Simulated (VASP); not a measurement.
# Sb (Fm-3m) in VASP: a series of runs

Aim: see how the results for Sb move with the level of theory and the settings. Levels: PBEsol, PBEsol+D4. Tasks: relaxation of cell and atoms, single point.

Everything below comes from runs of VASP 6.6.1. Logs are shortened: lines on timing, memory, paths and dates and some standing lists are left out, and cuts for length are marked.

**1. The cell of the first run**

It takes space group Fm-3m (No. 225, cubic). The conventional cell has a = 3.578 Å, b = 3.578 Å, c = 3.578 Å, α = 90.00°, β = 90.00°, γ = 90.00°. Sb (site symmetry m-3m) has 12 Sb at 2.53 Å within 3.3 Å.

This isn't the form of Sb at room conditions, which is rhombohedral.

**2. Relaxation of cell and atoms, PBEsol**

File INCAR:

```
SYSTEM = Sb
ALGO = Normal ; EDIFF = 1E-7
EDIFFG = -0.05 ; ENCUT = 500
GGA = PS ; GGA_COMPAT = .False.
IBRION = 2 ; ISIF = 3
ISMEAR = 0 ; LASPH = .True.
LCHARG = .False. ; LREAL = .False.
LWAVE = .False. ; NELM = 120
NELMIN = 4 ; NSW = 80
PREC = Accurate ; SIGMA = 0.1
```

File KPOINTS:

```
k-points
0
Gamma
  10 10 10
  0 0 0
```

File POSCAR:

```
Sb
1.0
    0.0000000000      1.7890535127      1.7890535127
    1.7890535127      0.0000000000      1.7890535127
    1.7890535127      1.7890535127      0.0000000000
Sb
1
Direct
    0.0000000000      0.0000000000      0.0000000000
```

Potentials or basis: VASP PAW PBE potentials, release 64 (Sb).

The run is started by

```console
> cat potpaw_PBE.64/Sb/POTCAR > POTCAR
> mpirun -np 1 vasp_std > vasp.out
```

OUTCAR:

```text
SYSTEM = Sb
   EDIFF = 1E-7
   EDIFFG = -0.05
   ENCUT = 500
   GGA = PS
   IBRION = 2
   ISIF = 3
   ISMEAR = 0
   LASPH = .True.
   LREAL = .False.
   NELM = 120
   NELMIN = 4
   NSW = 80
   PREC = Accurate

 ion  position               nearest neighbor table
   1  0.000  0.000  0.000-

  LATTYP: Found a face centered cubic cell.
 ALAT       =     3.5781070254

  Lattice vectors:

 A1 = (   0.0000000000,   1.7890535127,   1.7890535127)
 A2 = (   1.7890535127,   0.0000000000,   1.7890535127)
 A3 = (   1.7890535127,   1.7890535127,   0.0000000000)

Analysis of symmetry for initial positions (statically):
=====================================================================
 Subroutine PRICEL returns:
 Original cell was already a primitive cell.

 Routine SETGRP: Setting up the symmetry group for a
 face centered cubic supercell.

 Subroutine GETGRP returns: Found 48 space group operations
 (whereof 48 operations were pure point group operations)
 out of a pool of 48 trial point group operations.

The static configuration has the point symmetry O_h .

Analysis of symmetry for dynamics (positions and initial velocities):
=====================================================================
 Subroutine PRICEL returns:
 Original cell was already a primitive cell.

 Routine SETGRP: Setting up the symmetry group for a
 face centered cubic supercell.

 Subroutine GETGRP returns: Found 48 space group operations
 (whereof 48 operations were pure point group operations)
 out of a pool of 48 trial point group operations.

The dynamic configuration has the point symmetry O_h .

 Subroutine INISYM returns: Found 48 space group operations
 (whereof 48 operations are pure point group operations),
 and found     1 'primitive' translations

----------------------------------------------------------------------------------------

                                     Primitive cell

  volume of cell :      11.4525

  direct lattice vectors                    reciprocal lattice vectors
     0.000000000  1.789053513  1.789053513    -0.279477386  0.279477386  0.279477386
     1.789053513  0.000000000  1.789053513     0.279477386 -0.279477386  0.279477386
     1.789053513  1.789053513  0.000000000     0.279477386  0.279477386 -0.279477386

  length of vectors
     2.530103741  2.530103741  2.530103741     0.484069033  0.484069033  0.484069033

  position of ions in fractional coordinates (direct lattice)
     0.000000000  0.000000000  0.000000000

  ion indices of the primitive-cell ions
   primitive index   ion index
                 1           1
[... 26 lines left out ...]

 Following reciprocal coordinates:
            Coordinates               Weight
  0.000000  0.000000  0.000000      1.000000
  0.100000  0.000000  0.000000      8.000000
  0.200000  0.000000  0.000000      8.000000
  0.300000  0.000000  0.000000      8.000000
  0.400000  0.000000  0.000000      8.000000
  0.500000  0.000000  0.000000      4.000000
[... 16 lines left out ...]
  0.300000  0.300000  0.000000      6.000000
  0.400000  0.300000  0.000000     24.000000
 [... further k-points ...]
   k-points           NKPTS =     47   k-points in BZ     NKDIM =     47   number of bands    NBANDS=      6
   number of dos      NEDOS =    301   number of ions     NIONS =      1
   total plane-waves  NPLWV =   5832
   dimension x,y,z NGX =    18 NGY =   18 NGZ =   18
   dimension x,y,z NGXF=    36 NGYF=   36 NGZF=   36
   ions per type =               1
   NGX,Y,Z   is equivalent  to a cutoff of  11.83, 11.83, 11.83 a.u.
   NGXF,Y,Z  is equivalent  to a cutoff of  23.65, 23.65, 23.65 a.u.
 SYSTEM =  Sb
   PREC   = accura    normal or accurate (medium, high low for compatibility)
   ISTART =      0    job   : 0-new  1-cont  2-samecut
   ICHARG =      2    charge: 1-file 2-atom 10-const
   ISPIN  =      1    spin polarized calculation?
   LNONCOLLINEAR =      F non collinear calculations
   LSORBIT =      F    spin-orbit coupling
   LASPH  =      T    aspherical Exc in radial PAW
   ENCUT  =  500.0 eV  36.75 Ry    6.06 a.u.   4.61  4.61  4.61*2*pi/ulx,y,z
   NELM   =    120;   NELMIN=  4; NELMDL= -5     # of ELM steps
   EDIFF  = 0.1E-06   stopping-criterion for ELM
   LREAL  =      F    real-space projection
   EDIFFG = -.5E-01   stopping-criterion for IOM
   NSW    =     80    number of steps for IOM
   IBRION =      2    ionic relax: 0-MD 1-quasi-New 2-CG
   NFREE  =      1    steps in history (QN), initial steepest desc. (CG)
   ISIF   =      3    stress and relaxation
   ISYM   =      2    0-nonsym 1-usesym 2-fastsym
   POTIM  = 0.5000    time-step for ionic-motion
   TEBEG  =    0.0;   TEEND  =   0.0 temperature during run
   PSTRESS=    0.0 pullay stress
   NELECT =       5.0000    total number of electrons
   NUPDOWN=      -1.0000    fix difference up-down
   EMIN   =  10.00;   EMAX   =-10.00  energy-range for DOS
   EFERMI =   0.00;   METHOD = LEGACY
   ISMEAR =     0;   SIGMA  =   0.10  broadening in eV -4-tet -1-fermi 0-gaus
   EFERMI_NEDOS =   21; number of points for ismear=-14 and -15
   IALGO  =     38    algorithm
   IMIX   =      4    mixing-type and parameters
     AMIX     =   0.40;   BMIX     =  1.00
     AMIX_MAG =   1.60;   BMIX_MAG =  1.00
  volume/ion in A,a.u.               =      11.45        77.29
  Fermi-wavevector in a.u.,A,eV,Ry     =   1.241933  2.346913 20.985593  1.542398
  Thomas-Fermi vector in A             =   2.376309
   LORBIT       =      0    0 simple, 1 ext, 2 COOP (PROOUT), +10 PAW based schemes
   GGA     = PS    functional components
   LHFCALC =     F    Hartree Fock is set to
   AEXX    =    0.0000 exact exchange contribution
   IVDW    =     0    specifies the selected vdW correction
   LEPSILON=     F    determine dielectric tensor
   LRPA    =     F    only Hartree local field effects (RPA)
 conjugate gradient relaxation of ions
 non-spin polarized calculation
 Gauss-broadening in eV      SIGMA  =   0.10
  energy-cutoff  :      500.00
  volume of cell :       11.45
 maximum number of plane-waves:       302
   NGX =  9   NGY =  9   NGZ =  9

--------------------------------------- Ionic step        1  -------------------------------------------

 number of electron       5.0000000 magnetization

 Free energy of the ion-electron system (eV)
  ---------------------------------------------------
  ext. energy  EPLUGINS =         0.00000000
  ---------------------------------------------------
  free energy    TOTEN  =         3.91648760 eV

  energy without entropy =        3.92071459  energy(sigma->0) =        3.91860110

 E-fermi :  25.2995     XC(G=0): -14.4423

 val. band max:       25.2671709152   @ k =   0.4000   0.3000   0.1000
 cond. band min:      25.4939176933   @ k =  -0.3000   0.4000   0.1000
 fundamental gap:      0.2267467781
 Fermi energy:        25.2994935821
[... 910 lines left out ...]
--------------------------------------- Ionic step        8  -------------------------------------------

 number of electron       5.0000001 magnetization

 Free energy of the ion-electron system (eV)
  ---------------------------------------------------
  ext. energy  EPLUGINS =         0.00000000
  ---------------------------------------------------
  free energy    TOTEN  =        -4.29624355 eV

  energy without entropy =       -4.29138840  energy(sigma->0) =       -4.29381597

 E-fermi :   8.7766     XC(G=0): -10.4786

 val. band max:        8.7717697576   @ k =   0.3000   0.2000   0.0000
 cond. band min:       8.8070395310   @ k =  -0.2000   0.2000   0.0000
 fundamental gap:      0.0352697734
 Fermi energy:         8.7765845127
[... 244 lines left out ...]
  FREE ENERGIE OF THE ION-ELECTRON SYSTEM (eV)
  ---------------------------------------------------
  free  energy   TOTEN  =        -4.2962435459 eV

  energy  without entropy=       -4.2913884037  energy(sigma->0) =       -4.29381597

 reached required accuracy - stopping structural energy minimisation
```

CONTCAR:

```text
Sb
   1.00000000000000
    -0.0000000000000000    2.3528338947815546    2.3528338947815546
     2.3528338947815546   -0.0000000000000001    2.3528338947815546
     2.3528338947815546    2.3528338947815546   -0.0000000000000000
  Sb
     1
Direct
     0.0000000000000000    1.0000000000000000    1.0000000000000000

  0.00000000E+00  0.00000000E+00  0.00000000E+00
```

Wall time 46 s (1 thread of AMD EPYC 7R13, shared host); peak memory 0.09 GiB.

What came out:

- Free energy: -4.2962 eV
- Relaxed volume: 26.05 Å³/atom
- Relaxed cell: a = 3.327 Å, b = 3.327 Å, c = 3.327 Å, α = 60.00°, β = 60.00°, γ = 60.00°
- Space group after relaxing (to 0.1 Å): Fm-3m (No. 225)
- Energy gained by relaxing: 8212.7 meV/atom
- Ionic steps: 8
- Pressure after relaxing: 0.2 GPa
- Band gap on the k mesh: zero (an odd number of electrons rules out a gap without spin polarisation)

The path:
```tsv
step	energy change (eV)	largest force (eV/Å)	pressure (GPa)	volume (Å³)
1	0.0000	0.0000	392.10	11.45
2	-4.3929	0.0000	-1.16	149.03
3	-4.4666	0.0000	-1.38	139.70
4	-4.5564	0.0000	-1.66	130.18
5	-6.9149	0.0000	-10.02	49.07
6	-8.2123	0.0000	0.64	25.87
7	-8.2119	0.0000	-0.80	26.48
8	-8.2127	0.0000	0.20	26.05
```

Final structure:
```
Sb
1.0
     0.00000    2.35283    2.35283
     2.35283    0.00000    2.35283
     2.35283    2.35283    0.00000
Sb
1
Cartesian
  4.7057 2.3528 2.3528
```

Caveat: the volume moved by over 15 % at a fixed basis, so the end points are rough; the PAW data sets were made with another functional, which shifts forces and pressure a little; spin-orbit coupling is left out, which moves the levels of the heavy elements.

**3. Single point, PBEsol+D4**

This run uses another cell than the first one, of 25.43 Å³/atom.

File INCAR:

```
SYSTEM = Sb
  PREC = Accurate
  ENCUT = 500
  EDIFF = 1E-6
  ISMEAR = 0
  SIGMA = 0.1
  LREAL = .FALSE.
  LASPH = .TRUE.
  NELM = 120
  ALGO = Normal
  ISIF = 2
  LWAVE = .FALSE.
  LCHARG = .FALSE.
  GGA = PS
  IVDW = 13
  NBANDS = 8
  GGA_COMPAT = .FALSE.
```

File KPOINTS:

```
Automatic mesh
0
G
  16 16 16
  0 0 0
```

File POSCAR:

```
Sb
1.0
    0.0000000000      2.3340534229      2.3340534229
    2.3340534229      0.0000000000      2.3340534229
    2.3340534229      2.3340534229      0.0000000000
Sb
1
Direct
    0.0000000000      0.0000000000      0.0000000000
```

Potentials or basis: VASP PAW PBE potentials, release 64 (Sb).

The run is started by

```console
> cat potpaw_PBE.64/Sb/POTCAR > POTCAR
> mpirun -np 1 vasp_std > vasp.out
```

It took 32 s on 1 thread of AMD EPYC 7R13, shared host; peak memory 0.13 GiB.

It converged, with:

```
Free energy                : -4.6354 eV
Pressure                   : -0.1 GPa
Band gap on the k mesh     : zero (an odd number of electrons rules out a gap without spin polarisation)
Dispersion energy per atom : -0.345 eV
```

Levels at points of the mesh, in eV from the Fermi level:
| k point | band 1 | band 2 | band 3 | band 4 | band 5 | band 6 |
| --- | --- | --- | --- | --- | --- | --- |
| (0.00, 0.00, 0.00) | -13.38 | 5.76 | 5.76 | 5.76 | 10.20 | 10.20 |
| (0.50, 0.00, 0.00) | -9.30 | -6.18 | 3.93 | 3.93 | 8.58 | 9.29 |
| (0.50, 0.50, 0.00) | -7.51 | -5.22 | 0.40 | 0.40 | 4.20 | 4.62 |

Caveat: the PAW data sets were made with another functional, which shifts forces and pressure a little; spin-orbit coupling is left out, which moves the levels of the heavy elements.

(Part 1 of 2 ends here.)
